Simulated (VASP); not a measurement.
# ZnS (F-43m) in VASP: single point with r2SCAN

Aim: the single point of ZnS with r2SCAN.

All numbers are computed with VASP 6.6.1; they aren't measurements. Logs are shortened: lines on timing, memory, paths and dates and some standing lists are left out, and cuts for length are marked.

### 1 The cell of the first run

The structure is cubic, space group F-43m (No. 216). Conventional cell: a = 5.390 Å, b = 5.390 Å, c = 5.390 Å, α = 90.00°, β = 90.00°, γ = 90.00°. Within 3.1 Å of Zn (site symmetry -43m) lie 4 S at 2.33 Å. Within 3.1 Å of S (site symmetry -43m) lie 4 Zn at 2.33 Å.

### 2 Single point, r2SCAN

Input file POSCAR:

```
ZnS
1.0
    0.0000000000      2.6951693260      2.6951693260
    2.6951693260      0.0000000000      2.6951693260
    2.6951693260      2.6951693260      0.0000000000
Zn S
1 1
Direct
    0.0000000000      0.0000000000      0.0000000000
    0.7500000000      0.7500000000      0.7500000000
```

Input file INCAR.step1:

```
SYSTEM = ZnS
  PREC = Accurate
  ENCUT = 550
  ISMEAR = 0
  SIGMA = 0.02
  LREAL = .FALSE.
  LASPH = .TRUE.
  NELM = 120
  NBANDS = 16
  GGA = PE
  ALGO = Normal
  EDIFF = 1E-5
  LWAVE = .TRUE.
  LCHARG = .FALSE.
  GGA_COMPAT = .FALSE.
```

Input file INCAR.step2:

```
SYSTEM = ZnS
  PREC = Accurate
  ENCUT = 550
  EDIFF = 1E-6
  ISMEAR = 0
  SIGMA = 0.02
  LREAL = .FALSE.
  LASPH = .TRUE.
  NELM = 120
  ALGO = Normal
  ISIF = 2
  LWAVE = .FALSE.
  LCHARG = .FALSE.
  METAGGA = R2SCAN
  LMIXTAU = .TRUE.
  NBANDS = 16
  ISTART = 1
  GGA_COMPAT = .FALSE.
```

Input file KPOINTS:

```
regular mesh
0
G
  8 8 8
  0 0 0
```

Potentials or basis: VASP PAW PBE potentials, release 64 (Zn, S).

On the command line:

```sh
$ cat potpaw_PBE.64/Zn/POTCAR potpaw_PBE.64/S/POTCAR > POTCAR
$ cp INCAR.step1 INCAR
$ mpirun -np 1 vasp_std > vasp.out
$ cp INCAR.step2 INCAR
$ mpirun -np 1 vasp_std > vasp.out
```

OUTCAR:

```text
SYSTEM = ZnS
   PREC = Accurate
   ENCUT = 550
   EDIFF = 1E-6
   ISMEAR = 0
   LREAL = .FALSE.
   LASPH = .TRUE.
   NELM = 120
   ISIF = 2
   METAGGA = R2SCAN
   ISTART = 1

 ion  position               nearest neighbor table
   1  0.000  0.000  0.000-   2 2.33   2 2.33   2 2.33   2 2.33
   2  0.750  0.750  0.750-   1 2.33   1 2.33   1 2.33   1 2.33

  LATTYP: Found a face centered cubic cell.
 ALAT       =     5.3903386520

  Lattice vectors:

 A1 = (   0.0000000000,   2.6951693260,   2.6951693260)
 A2 = (   2.6951693260,   0.0000000000,   2.6951693260)
 A3 = (   2.6951693260,   2.6951693260,   0.0000000000)

Analysis of symmetry for initial positions (statically):
=====================================================================
 Subroutine PRICEL returns:
 Original cell was already a primitive cell.

 Routine SETGRP: Setting up the symmetry group for a
 face centered cubic supercell.

 Subroutine GETGRP returns: Found 24 space group operations
 (whereof 24 operations were pure point group operations)
 out of a pool of 48 trial point group operations.

The static configuration has the point symmetry T_d .

Analysis of symmetry for dynamics (positions and initial velocities):
=====================================================================
 Subroutine PRICEL returns:
 Original cell was already a primitive cell.

 Routine SETGRP: Setting up the symmetry group for a
 face centered cubic supercell.

 Subroutine GETGRP returns: Found 24 space group operations
 (whereof 24 operations were pure point group operations)
 out of a pool of 48 trial point group operations.

The dynamic configuration has the point symmetry T_d .

 Subroutine INISYM returns: Found 24 space group operations
 (whereof 24 operations are pure point group operations),
 and found     1 'primitive' translations

----------------------------------------------------------------------------------------

                                     Primitive cell

  volume of cell :      39.1551

  direct lattice vectors                    reciprocal lattice vectors
     0.000000000  2.695169326  2.695169326    -0.185517101  0.185517101  0.185517101
     2.695169326  0.000000000  2.695169326     0.185517101 -0.185517101  0.185517101
     2.695169326  2.695169326  0.000000000     0.185517101  0.185517101 -0.185517101

  length of vectors
     3.811545014  3.811545014  3.811545014     0.321325045  0.321325045  0.321325045

  position of ions in fractional coordinates (direct lattice)
     0.000000000  0.000000000  0.000000000
     0.750000000  0.750000000  0.750000000

  ion indices of the primitive-cell ions
   primitive index   ion index
                 1           1
                 2           2

----------------------------------------------------------------------------------------

 KPOINTS: regular mesh

Automatic generation of k-mesh.
 Grid dimensions read from file:
 generate k-points for:    8    8    8

 Generating k-lattice:

  Cartesian coordinates                     Fractional coordinates (reciprocal lattice)
    -0.023189638  0.023189638  0.023189638     0.125000000  0.000000000  0.000000000
     0.023189638 -0.023189638  0.023189638     0.000000000  0.125000000  0.000000000
     0.023189638  0.023189638 -0.023189638     0.000000000  0.000000000  0.125000000

  Length of vectors
     0.040165631  0.040165631  0.040165631

  Shift w.r.t. Gamma in fractional coordinates (k-lattice)
     0.000000000  0.000000000  0.000000000

 Subroutine IBZKPT returns following result:
 ===========================================

 Found     29 irreducible k-points:

 Following reciprocal coordinates:
            Coordinates               Weight
  0.000000  0.000000  0.000000      1.000000
  0.125000  0.000000  0.000000      8.000000
  0.250000  0.000000  0.000000      8.000000
  0.375000  0.000000  0.000000      8.000000
  0.500000  0.000000  0.000000      4.000000
  0.125000  0.125000  0.000000      6.000000
[... 16 lines left out ...]
  0.500000  0.250000  0.125000     48.000000
 -0.375000  0.250000  0.125000     24.000000
 [... further k-points ...]
   k-points           NKPTS =     29   k-points in BZ     NKDIM =     29   number of bands    NBANDS=     16
   number of dos      NEDOS =    301   number of ions     NIONS =      2
   total plane-waves  NPLWV =  27000
   dimension x,y,z NGX =    30 NGY =   30 NGZ =   30
   dimension x,y,z NGXF=    60 NGYF=   60 NGZF=   60
   ions per type =               1   1
   NGX,Y,Z   is equivalent  to a cutoff of  13.08, 13.08, 13.08 a.u.
   NGXF,Y,Z  is equivalent  to a cutoff of  26.17, 26.17, 26.17 a.u.
 SYSTEM =  ZnS
   PREC   = accura    normal or accurate (medium, high low for compatibility)
   ISTART =      1    job   : 0-new  1-cont  2-samecut
   ICHARG =      0    charge: 1-file 2-atom 10-const
   ISPIN  =      1    spin polarized calculation?
   LNONCOLLINEAR =      F non collinear calculations
   LSORBIT =      F    spin-orbit coupling
   LASPH  =      T    aspherical Exc in radial PAW
   ENCUT  =  550.0 eV  40.42 Ry    6.36 a.u.   7.29  7.29  7.29*2*pi/ulx,y,z
   NELM   =    120;   NELMIN=  2; NELMDL=  0     # of ELM steps
   EDIFF  = 0.1E-05   stopping-criterion for ELM
   LREAL  =      F    real-space projection
   EDIFFG = 0.1E-04   stopping-criterion for IOM
   NSW    =      0    number of steps for IOM
   IBRION =     -1    ionic relax: 0-MD 1-quasi-New 2-CG
   NFREE  =      0    steps in history (QN), initial steepest desc. (CG)
   ISIF   =      2    stress and relaxation
   ISYM   =      2    0-nonsym 1-usesym 2-fastsym
   POTIM  = 0.5000    time-step for ionic-motion
   TEBEG  =    0.0;   TEEND  =   0.0 temperature during run
   PSTRESS=    0.0 pullay stress
   NELECT =      18.0000    total number of electrons
   NUPDOWN=      -1.0000    fix difference up-down
   EMIN   =  10.00;   EMAX   =-10.00  energy-range for DOS
   EFERMI =   0.00;   METHOD = LEGACY
   ISMEAR =     0;   SIGMA  =   0.02  broadening in eV -4-tet -1-fermi 0-gaus
   EFERMI_NEDOS =   21; number of points for ismear=-14 and -15
   IALGO  =     38    algorithm
   IMIX   =      4    mixing-type and parameters
     AMIX     =   0.40;   BMIX     =  1.00
     AMIX_MAG =   1.60;   BMIX_MAG =  1.00
  volume/ion in A,a.u.               =      19.58       132.12
  Fermi-wavevector in a.u.,A,eV,Ry     =   1.263484  2.387638 21.720216  1.596391
  Thomas-Fermi vector in A             =   2.396838
   LORBIT       =      0    0 simple, 1 ext, 2 COOP (PROOUT), +10 PAW based schemes
   METAGGA = R2SCAN    functional components
   LHFCALC =     F    Hartree Fock is set to
   AEXX    =    0.0000 exact exchange contribution
   IVDW    =     0    specifies the selected vdW correction
   LEPSILON=     F    determine dielectric tensor
   LRPA    =     F    only Hartree local field effects (RPA)
 non-spin polarized calculation
 Gauss-broadening in eV      SIGMA  =   0.02
  energy-cutoff  :      550.00
  volume of cell :       39.16
 maximum number of plane-waves:      1162
 NGX is ok and might be reduce to    30

 number of electron      18.0000017 magnetization

 Free energy of the ion-electron system (eV)
  ---------------------------------------------------
  ext. energy  EPLUGINS =         0.00000000
  ---------------------------------------------------
  free energy    TOTEN  =       -18.86636255 eV

  energy without entropy =      -18.86636255  energy(sigma->0) =      -18.86636255

 E-fermi :   2.0713     XC(G=0): -10.3226

 val. band max:        1.9023862894   @ k =   0.0000   0.0000   0.0000
 cond. band min:       4.6125741736   @ k =   0.0000   0.0000   0.0000
 fundamental gap:      2.7101878842
 Fermi energy:         2.0713008957

 k-point     1 :       0.0000    0.0000    0.0000
  band No.  band energies     occupation
      1     -11.8277      2.00000
      2      -4.6272      2.00000
      3      -4.6272      2.00000
      4      -4.6272      2.00000
      5      -4.0719      2.00000
      6      -4.0719      2.00000
[... 8 lines left out ...]
     15      14.2151      0.00000
     16      14.4881      0.00000

 k-point     2 :       0.1250    0.0000    0.0000
  band No.  band energies     occupation
      1     -11.7067      2.00000
      2      -4.6241      2.00000
      3      -4.6047      2.00000
      4      -4.6047      2.00000
      5      -4.0735      2.00000
      6      -4.0735      2.00000
[... 8 lines left out ...]
     15      13.6016      0.00000
     16      15.2881      0.00000

 k-point     3 :       0.2500    0.0000    0.0000
  band No.  band energies     occupation
      1     -11.3908      2.00000
      2      -4.5705      2.00000
      3      -4.5548      2.00000
      4      -4.5548      2.00000
      5      -4.0703      2.00000
      6      -4.0703      2.00000
[... 8 lines left out ...]
     15      13.4115      0.00000
     16      14.7184      0.00000

 k-point     4 :       0.3750    0.0000    0.0000
  band No.  band energies     occupation
      1     -11.0326      2.00000
      2      -4.5139      2.00000
      3      -4.5139      2.00000
      4      -4.3389      2.00000
      5      -4.0536      2.00000
      6      -4.0536      2.00000
[... 8 lines left out ...]
     15      14.6028      0.00000
     16      14.6028      0.00000
[... 324 lines left out ...]
 k-point    22 :       0.3750    0.2500    0.1250
  band No.  band energies     occupation
      1     -11.1432      2.00000
      2      -4.5942      2.00000
      3      -4.4835      2.00000
      4      -4.4559      2.00000
      5      -4.0956      2.00000
      6      -4.0328      2.00000
[... 8 lines left out ...]
     15      15.3568      0.00000
     16      17.7429      0.00000

 k-point    23 :       0.5000    0.2500    0.1250
  band No.  band energies     occupation
      1     -10.8439      2.00000
      2      -4.5028      2.00000
      3      -4.4480      2.00000
      4      -4.2910      2.00000
      5      -4.0542      2.00000
      6      -4.0026      2.00000
[... 8 lines left out ...]
     15      16.4577      0.00000
     16      16.9752      0.00000

 k-point    24 :      -0.3750    0.2500    0.1250
  band No.  band energies     occupation
      1     -10.7099      2.00000
      2      -4.4850      2.00000
      3      -4.4256      2.00000
      4      -4.1322      2.00000
      5      -4.0605      2.00000
      6      -3.8026      2.00000
[... 8 lines left out ...]
     15      16.0815      0.00000
     16      16.9498      0.00000

 [... further k-points ...]

------------------------ aborting loop because EDIFF is reached ----------------------------------------

  FORCE on cell =-STRESS in cart. coord.  units (eV):
  Direction    XX          YY          ZZ          XY          YZ          ZX
  --------------------------------------------------------------------------------------
  -------------------------------------------------------------------------------------
  Total       -0.0158101     -0.0158101     -0.0158101      0.0000000      0.0000000      0.0000000
  in kB       -0.6469309     -0.6469309     -0.6469309      0.0000000      0.0000000      0.0000000
  external PRESSURE =      -0.6469309 kB  Pullay stress =       0.0000000 kB

 VOLUME and BASIS-vectors are now :
 -----------------------------------------------------------------------------
  energy-cutoff  :      550.00
  volume of cell :       39.16
      direct lattice vectors                 reciprocal lattice vectors
     0.000000000  2.695169326  2.695169326    -0.185517101  0.185517101  0.185517101
     2.695169326  0.000000000  2.695169326     0.185517101 -0.185517101  0.185517101
     2.695169326  2.695169326  0.000000000     0.185517101  0.185517101 -0.185517101

 POSITION                                       TOTAL-FORCE (eV/Angst)
 -----------------------------------------------------------------------------------
      0.00000      0.00000      0.00000         0.000000      0.000000      0.000000
      4.04275      4.04275      4.04275        -0.000000     -0.000000     -0.000000
 -----------------------------------------------------------------------------------
    total drift:                                0.000001      0.000001      0.000001

  FREE ENERGIE OF THE ION-ELECTRON SYSTEM (eV)
  ---------------------------------------------------
  free  energy   TOTEN  =       -18.8663625520 eV

  energy  without entropy=      -18.8663625520  energy(sigma->0) =      -18.86636255
```

It took 85 s on 1 thread of Intel Xeon (Emerald Rapids), shared host; peak memory 0.18 GiB.

Results:

```
Free energy            : -18.8664 eV
Pressure               : -0.1 GPa
Band gap on the k mesh : 2.71 eV
```

Levels at points of the mesh, in eV from the valence-band top:
| k point | band 5 | band 6 | band 7 | band 8 | band 9 | band 10 | band 11 | band 12 | band 13 | band 14 |
| --- | --- | --- | --- | --- | --- | --- | --- | --- | --- | --- |
| (0.00, 0.00, 0.00) | -5.97 | -5.97 | 0.00 | 0.00 | 0.00 | 2.71 | 6.90 | 6.90 | 6.90 | 12.31 |
| (0.50, 0.00, 0.00) | -5.94 | -5.77 | -5.45 | -0.90 | -0.90 | 3.83 | 7.39 | 7.39 | 9.45 | 12.90 |
| (0.50, 0.50, 0.00) | -5.89 | -5.76 | -4.64 | -2.31 | -2.31 | 3.71 | 4.48 | 11.82 | 12.88 | 12.88 |

Caveat: the PAW data sets were made with another functional, which shifts forces and pressure a little.
